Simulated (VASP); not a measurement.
# HfB in VASP: further runs

The runs below take HfB through single point, with LDA, BLYP.

Program: VASP 6.6.1. These are calculated values, not measurements. Logs are shortened: lines on timing, memory, paths and dates and some standing lists are left out, and cuts for length are marked.

## Step 1: The cell of the first run

It takes space group R-3m (No. 166, trigonal). The conventional cell has a = 3.185 Å, b = 3.185 Å, c = 8.417 Å, α = 90.00°, β = 90.00°, γ = 120.00°. Within 3.1 Å of Hf (site symmetry -3m) lie 6 B at 2.31 Å. B (site symmetry -3m) has 6 Hf at 2.31 Å within 3.1 Å.

## Step 2: Single point, LDA

Contents of INCAR:

```
SYSTEM = HfB
PREC = Accurate
ENCUT = 520
EDIFF = 1E-7
ISMEAR = 0
SIGMA = 0.1
LREAL = .False.
LASPH = .True.
NELM = 100
ALGO = Normal
ISIF = 2
LWAVE = .False.
LCHARG = .False.
GGA = CA
ISYM = 0
NBANDS = 14
```

Contents of KPOINTS:

```
Automatic mesh
0
Gamma
  2 2 2
  0.25 0.25 0.25
```

Contents of POSCAR:

```
HfB
1.0
    0.1181959196      2.3705841237      2.3705841237
    2.3705841237      0.1181959196      2.3705841237
    2.3705841237      2.3705841237      0.1181959196
Hf B
1 1
Direct
    0.5000000000      0.5000000000      0.5000000000
    0.0000000000      0.0000000000      0.0000000000
```

Potentials or basis: VASP PAW LDA potentials, release 64 (Hf_pv, B).

Started as:

```console
$ cat potpaw_LDA.64/Hf_pv/POTCAR potpaw_LDA.64/B/POTCAR > POTCAR
$ mpirun -np 1 vasp_std > vasp.out
```

OUTCAR:

```text
SYSTEM = HfB
   PREC = Accurate
   ENCUT = 520
   EDIFF = 1E-7
   ISMEAR = 0
   LREAL = .False.
   LASPH = .True.
   NELM = 100
   ISIF = 2
   GGA = CA
   ISYM = 0

 ion  position               nearest neighbor table
   1  0.500  0.500  0.500-   2 2.31   2 2.31   2 2.31   2 2.31   2 2.31   2 2.31
   2  0.000  0.000  0.000-   1 2.31   1 2.31   1 2.31   1 2.31   1 2.31   1 2.31

IMPORTANT INFORMATION: All symmetrisations will be switched off!
NOSYMM: (Re-)initialisation of all symmetry stuff for point group C_1.

----------------------------------------------------------------------------------------

                                     Primitive cell

  volume of cell :      24.6528

  direct lattice vectors                    reciprocal lattice vectors
     0.118195920  2.370584124  2.370584124    -0.227386054  0.216587147  0.216587147
     2.370584124  0.118195920  2.370584124     0.216587147 -0.227386054  0.216587147
     2.370584124  2.370584124  0.118195920     0.216587147  0.216587147 -0.227386054

  length of vectors
     3.354595125  3.354595125  3.354595125     0.381476607  0.381476607  0.381476607

  position of ions in fractional coordinates (direct lattice)
     0.500000000  0.500000000  0.500000000
     0.000000000  0.000000000  0.000000000

  ion indices of the primitive-cell ions
   primitive index   ion index
                 1           1
                 2           2

----------------------------------------------------------------------------------------

 KPOINTS: Automatic mesh

Automatic generation of k-mesh.
 Grid dimensions read from file:
 generate k-points for:    2    2    2

 Generating k-lattice:

  Cartesian coordinates                     Fractional coordinates (reciprocal lattice)
    -0.113693027  0.108293573  0.108293573     0.500000000  0.000000000  0.000000000
     0.108293573 -0.113693027  0.108293573     0.000000000  0.500000000  0.000000000
     0.108293573  0.108293573 -0.113693027     0.000000000  0.000000000  0.500000000

  Length of vectors
     0.190738304  0.190738304  0.190738304

  Shift w.r.t. Gamma in fractional coordinates (k-lattice)
     0.250000000  0.250000000  0.250000000

 Subroutine IBZKPT returns following result:
 ===========================================

 Found      8 irreducible k-points:

 Following reciprocal coordinates:
            Coordinates               Weight
  0.125000  0.125000  0.125000      2.000000
 -0.375000  0.125000  0.125000      2.000000
  0.125000 -0.375000  0.125000      2.000000
  0.125000  0.125000 -0.375000      2.000000
 -0.375000 -0.375000  0.125000      2.000000
  0.375000 -0.125000  0.375000      2.000000
  0.125000 -0.375000 -0.375000      2.000000
 -0.375000 -0.375000 -0.375000      2.000000
   k-points           NKPTS =      8   k-points in BZ     NKDIM =      8   number of bands    NBANDS=     14
   number of dos      NEDOS =    301   number of ions     NIONS =      2
   total plane-waves  NPLWV =  21952
   dimension x,y,z NGX =    28 NGY =   28 NGZ =   28
   dimension x,y,z NGXF=    56 NGYF=   56 NGZF=   56
   ions per type =               1   1
   NGX,Y,Z   is equivalent  to a cutoff of  13.88, 13.88, 13.88 a.u.
   NGXF,Y,Z  is equivalent  to a cutoff of  27.75, 27.75, 27.75 a.u.
 SYSTEM =  HfB
   PREC   = accura    normal or accurate (medium, high low for compatibility)
   ISTART =      0    job   : 0-new  1-cont  2-samecut
   ICHARG =      2    charge: 1-file 2-atom 10-const
   ISPIN  =      1    spin polarized calculation?
   LNONCOLLINEAR =      F non collinear calculations
   LSORBIT =      F    spin-orbit coupling
   LASPH  =      T    aspherical Exc in radial PAW
   ENCUT  =  520.0 eV  38.22 Ry    6.18 a.u.   6.24  6.24  6.24*2*pi/ulx,y,z
   NELM   =    100;   NELMIN=  2; NELMDL= -5     # of ELM steps
   EDIFF  = 0.1E-06   stopping-criterion for ELM
   LREAL  =      F    real-space projection
   EDIFFG = 0.1E-05   stopping-criterion for IOM
   NSW    =      0    number of steps for IOM
   IBRION =     -1    ionic relax: 0-MD 1-quasi-New 2-CG
   NFREE  =      0    steps in history (QN), initial steepest desc. (CG)
   ISIF   =      2    stress and relaxation
   ISYM   =      0    0-nonsym 1-usesym 2-fastsym
   POTIM  = 0.5000    time-step for ionic-motion
   TEBEG  =    0.0;   TEEND  =   0.0 temperature during run
   PSTRESS=    0.0 pullay stress
   NELECT =      13.0000    total number of electrons
   NUPDOWN=      -1.0000    fix difference up-down
   EMIN   =  10.00;   EMAX   =-10.00  energy-range for DOS
   EFERMI =   0.00;   METHOD = LEGACY
   ISMEAR =     0;   SIGMA  =   0.10  broadening in eV -4-tet -1-fermi 0-gaus
   EFERMI_NEDOS =   21; number of points for ismear=-14 and -15
   IALGO  =     38    algorithm
   IMIX   =      4    mixing-type and parameters
     AMIX     =   0.40;   BMIX     =  1.00
     AMIX_MAG =   1.60;   BMIX_MAG =  1.00
  volume/ion in A,a.u.               =      12.33        83.18
  Fermi-wavevector in a.u.,A,eV,Ry     =   1.322617  2.499383 23.800871  1.749315
  Thomas-Fermi vector in A             =   2.452285
   LORBIT       =      0    0 simple, 1 ext, 2 COOP (PROOUT), +10 PAW based schemes
   GGA     = CA    functional components
   LHFCALC =     F    Hartree Fock is set to
   AEXX    =    0.0000 exact exchange contribution
   IVDW    =     0    specifies the selected vdW correction
   LEPSILON=     F    determine dielectric tensor
   LRPA    =     F    only Hartree local field effects (RPA)
 non-spin polarized calculation
 Gauss-broadening in eV      SIGMA  =   0.10
  energy-cutoff  :      520.00
  volume of cell :       24.65
 maximum number of plane-waves:       669
 NGX is ok and might be reduce to    28
   NGX = 13   NGY = 13   NGZ = 13

 number of electron      13.0000001 magnetization

 Free energy of the ion-electron system (eV)
  ---------------------------------------------------
  ext. energy  EPLUGINS =         0.00000000
  ---------------------------------------------------
  free energy    TOTEN  =       -18.78978567 eV

  energy without entropy =      -18.76504068  energy(sigma->0) =      -18.77741317

 E-fermi :   6.7364     XC(G=0): -12.4511

 val. band max:        5.3568663897   @ k =   0.1250   0.1250   0.1250
 cond. band min:       6.7954705826   @ k =   0.1250   0.1250   0.1250
 fundamental gap:      1.4386041929
 Fermi energy:         6.7364388199

 k-point     1 :       0.1250    0.1250    0.1250
  band No.  band energies     occupation
      1     -23.1715      2.00000
      2     -22.9839      2.00000
      3     -22.9839      2.00000
      4      -3.9533      2.00000
      5       5.3569      2.00000
      6       6.7955      0.40381
      7       6.7955      0.40381
      8       8.4896      0.00000
      9       8.4896      0.00000
     10       9.3183      0.00000
     11      11.7410      0.00000
     12      11.7410      0.00000
     13      17.6194      0.00000
     14      18.6771      0.00000

 k-point     2 :      -0.3750    0.1250    0.1250
  band No.  band energies     occupation
      1     -23.7647      2.00000
      2     -23.1682      2.00000
      3     -23.1186      2.00000
      4       0.1970      2.00000
      5       1.1337      2.00000
      6       3.5244      2.00000
      7       4.3571      2.00000
      8       9.5746      0.00000
      9      12.3177      0.00000
     10      13.2094      0.00000
     11      14.5462      0.00000
     12      17.4260      0.00000
     13      18.6584      0.00000
     14      19.4232      0.00000

 k-point     3 :       0.1250   -0.3750    0.1250
  band No.  band energies     occupation
      1     -23.7647      2.00000
      2     -23.1682      2.00000
      3     -23.1186      2.00000
      4       0.1970      2.00000
      5       1.1337      2.00000
      6       3.5244      2.00000
      7       4.3571      2.00000
      8       9.5746      0.00000
      9      12.3177      0.00000
     10      13.2094      0.00000
     11      14.5462      0.00000
     12      17.4260      0.00000
     13      18.6584      0.00000
     14      19.4232      0.00000

 k-point     4 :       0.1250    0.1250   -0.3750
  band No.  band energies     occupation
      1     -23.7647      2.00000
      2     -23.1682      2.00000
      3     -23.1186      2.00000
      4       0.1970      2.00000
      5       1.1337      2.00000
      6       3.5244      2.00000
      7       4.3571      2.00000
      8       9.5746      0.00000
      9      12.3177      0.00000
     10      13.2094      0.00000
     11      14.5462      0.00000
     12      17.4260      0.00000
     13      18.6584      0.00000
     14      19.4232      0.00000

 k-point     5 :      -0.3750   -0.3750    0.1250
  band No.  band energies     occupation
      1     -23.7023      2.00000
      2     -23.3130      2.00000
      3     -23.2118      2.00000
      4      -1.2605      2.00000
      5       3.4509      2.00000
      6       4.1196      2.00000
      7       6.7963      0.39746
      8       7.2311      0.00000
      9      12.5169      0.00000
     10      12.9357      0.00000
     11      13.1669      0.00000
     12      15.3343      0.00000
     13      18.5172      0.00000
     14      19.4502      0.00000

 k-point     6 :       0.3750   -0.1250    0.3750
  band No.  band energies     occupation
      1     -23.7023      2.00000
      2     -23.3130      2.00000
      3     -23.2118      2.00000
      4      -1.2605      2.00000
      5       3.4509      2.00000
      6       4.1196      2.00000
      7       6.7963      0.39746
      8       7.2311      0.00000
      9      12.5169      0.00000
     10      12.9357      0.00000
     11      13.1669      0.00000
     12      15.3343      0.00000
     13      18.5172      0.00000
     14      19.4502      0.00000

 k-point     7 :       0.1250   -0.3750   -0.3750
  band No.  band energies     occupation
      1     -23.7023      2.00000
      2     -23.3130      2.00000
      3     -23.2118      2.00000
      4      -1.2605      2.00000
      5       3.4509      2.00000
      6       4.1196      2.00000
      7       6.7963      0.39746
      8       7.2311      0.00000
      9      12.5169      0.00000
     10      12.9357      0.00000
     11      13.1669      0.00000
     12      15.3343      0.00000
     13      18.5172      0.00000
     14      19.4502      0.00000

 k-point     8 :      -0.3750   -0.3750   -0.3750
  band No.  band energies     occupation
      1     -23.6180      2.00000
      2     -23.0195      2.00000
      3     -23.0195      2.00000
      4      -1.3245      2.00000
      5       2.0279      2.00000
      6       4.5159      2.00000
      7       4.5159      2.00000
      8      10.5394      0.00000
      9      10.5394      0.00000
     10      11.2253      0.00000
     11      15.8720      0.00000
     12      17.3412      0.00000
     13      17.3412      0.00000
     14      19.4210      0.00000

------------------------ aborting loop because EDIFF is reached ----------------------------------------

  FORCE on cell =-STRESS in cart. coord.  units (eV):
  Direction    XX          YY          ZZ          XY          YZ          ZX
  --------------------------------------------------------------------------------------
  -------------------------------------------------------------------------------------
  Total        2.6141939      2.6141897      2.6141931      0.0173862      0.0173836      0.0173815
  in kB      169.8957252    169.8954507    169.8956708      1.1299241      1.1297541      1.1296197
  external PRESSURE =     169.8956156 kB  Pullay stress =       0.0000000 kB

 VOLUME and BASIS-vectors are now :
 -----------------------------------------------------------------------------
  energy-cutoff  :      520.00
  volume of cell :       24.65
      direct lattice vectors                 reciprocal lattice vectors
     0.118195920  2.370584124  2.370584124    -0.227386054  0.216587147  0.216587147
     2.370584124  0.118195920  2.370584124     0.216587147 -0.227386054  0.216587147
     2.370584124  2.370584124  0.118195920     0.216587147  0.216587147 -0.227386054

 POSITION                                       TOTAL-FORCE (eV/Angst)
 -----------------------------------------------------------------------------------
      2.42968      2.42968      2.42968        -0.000001      0.000000      0.000000
      0.00000      0.00000      0.00000         0.000001     -0.000000     -0.000000
 -----------------------------------------------------------------------------------
    total drift:                                0.000000     -0.000000     -0.000000

  FREE ENERGIE OF THE ION-ELECTRON SYSTEM (eV)
  ---------------------------------------------------
  free  energy   TOTEN  =       -18.7897856692 eV

  energy  without entropy=      -18.7650406791  energy(sigma->0) =      -18.77741317
```

It took 9.1 s on 1 thread of AMD EPYC 7R43 (Zen 3), shared host; peak memory 0.1 GiB.

What came out:

* Free energy: -18.7898 eV
* Pressure: 17.0 GPa

Stress tensor (GPa, compression positive):
```
16.99  0.11  0.11
 0.11 16.99  0.11
 0.11  0.11 16.99
```

Caveat: the k points lie up to 1.20 Å⁻¹ apart; spin-orbit coupling is left out, which moves the levels of the heavy elements.

## Step 3: Single point, BLYP

Contents of INCAR:

```
SYSTEM = HfB
AGGAC = 1.0 ; AGGAX = 1.0
ALDAC = 0.0 ; ALDAX = 1.0
ALGO = Normal ; EDIFF = 1E-6
ENCUT = 500 ; GGA = B5
GGA_COMPAT = .False. ; ISIF = 2
ISMEAR = 1 ; LASPH = .True.
LCHARG = .False. ; LREAL = .False.
LWAVE = .False. ; NBANDS = 14
NELM = 120 ; PREC = Accurate
SIGMA = 0.1
```

Contents of KPOINTS:

```
k-points
0
Gamma
  2 2 2
  0 0 0
```

Contents of POSCAR:

```
HfB
1.0
   -0.1432595286      2.3301991606      2.3370482020
    2.2060618059     -0.0793948974      2.2731835707
    2.1912619276      2.2515346510     -0.0645950191
Hf B
1 1
Direct
    0.5000000000      0.5000000000      0.5000000000
    0.0000000000      0.0000000000      0.0000000000
```

Potentials or basis: VASP PAW PBE potentials, release 64 (Hf_pv, B).

Started as:

```console
$ cat potpaw_PBE.64/Hf_pv/POTCAR potpaw_PBE.64/B/POTCAR > POTCAR
$ mpirun -np 1 vasp_std > vasp.out
```

Run time: 14 s. Hardware: 1 thread of AMD EPYC 9R45 (Zen 5), shared host; peak memory 0.11 GiB.

Results (log left out):

```yaml
Free_energy: -14.9113 eV
Pressure: 33.8 GPa
```

Stress tensor (GPa, compression positive):
```
47.64 -6.61 -3.37
-6.61 30.68  6.01
-3.37  6.01 23.08
```

Levels at points of the mesh, in eV from the Fermi level:
```
           k point  band 4  band 5  band 6  band 7  band 8  band 9  band 10  band 11
(0.00, 0.00, 0.00)  -11.45   -0.35    0.06    1.03    1.42    1.72     2.15     2.20
(0.50, 0.00, 0.00)   -6.96   -6.42   -3.33   -2.67    3.96    4.27     5.42     7.20
(0.00, 0.50, 0.00)   -6.87   -6.12   -3.81   -2.85    3.64    4.61     6.16     6.85
(0.50, 0.50, 0.00)   -8.81   -2.91   -2.89   -0.02    0.84    4.19     5.66     5.83
(0.00, 0.00, 0.50)   -6.86   -6.04   -3.87   -2.97    3.74    4.54     6.32     6.77
(0.50, 0.00, 0.50)   -8.79   -2.90   -2.88    0.03    0.74    4.14     5.63     5.77
(0.00, 0.50, 0.50)   -8.71   -2.95   -2.54    0.13    0.21    4.06     5.40     6.01
(0.50, 0.50, 0.50)   -6.78   -5.71   -4.01   -3.60    4.12    5.23     6.15     6.40
```

Caveat: the k points lie up to 1.18 Å⁻¹ apart; the PAW data sets were made with another functional, which shifts forces and pressure a little; spin-orbit coupling is left out, which moves the levels of the heavy elements.
